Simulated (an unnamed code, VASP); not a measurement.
# GaP2 in VASP and in the unnamed code

```
CELL_PARAMETERS angstrom
6.01954 0.00000 0.00000
0.00000 6.01954 0.00000
0.00000 0.00000 6.01954
ATOMIC_POSITIONS crystal
Ga 0.00000 0.00000 0.00000
Ga 0.50000 0.00000 0.50000
Ga 0.00000 0.50000 0.50000
Ga 0.50000 0.50000 0.00000
P 0.10231 0.60231 0.89769
P 0.89769 0.39769 0.10231
P 0.89769 0.10231 0.60231
P 0.10231 0.89769 0.39769
P 0.60231 0.89769 0.10231
P 0.39769 0.10231 0.89769
P 0.60231 0.60231 0.60231
P 0.39769 0.39769 0.39769
```

Alike in both runs: functional PBE; k mesh 3 × 3 × 3; occupations gaussian, width 0.2 eV; no spin polarisation.

The unnamed code relaxed the structure, and its values are those at the end. VASP's run is a single point on that final structure, the one shown.

|  | VASP | unnamed code |
| --- | --- | --- |
| version | VASP 6.6.1 | unnamed code |
| potentials or method | VASP PAW PBE potentials, release 64 (Ga_d, P) | scalar-relativistic, plane waves, PAW |
| plane-wave cutoff (eV) | 520 | 420 |
| valence electrons in the cell | 92 | 92 |

VASP gave:

- gap on the k mesh at the Fermi level (eV): none
- pressure (GPa): -0.1
- rms of the force components (eV/Å): 0.032

Q: Which values does the unnamed code return?

A: gap on the k mesh at the Fermi level (eV): none; pressure (GPa): 0.0; rms of the force components (eV/Å): 0.010.

A gap of «none» marks a metal or a gap that the smearing closes. With one functional, cell and mesh, what is left measures potentials, basis and numerics.

Cost of the runs:

- unnamed code: 14 s of wall time on 1 thread of an Intel Xeon 6975P-C (Granite Rapids), started by `dft run input.yaml --threads 1 --pin off --max-ram 2560MiB --backend cpu --events-out ev --progress --plain --runs-dir out`.

Each time is that of a single run on a shared host, so it is rough. The unnamed code's time covers its whole relaxation, of 5 steps. The unnamed code was a development build. These times show the scale of the cost.
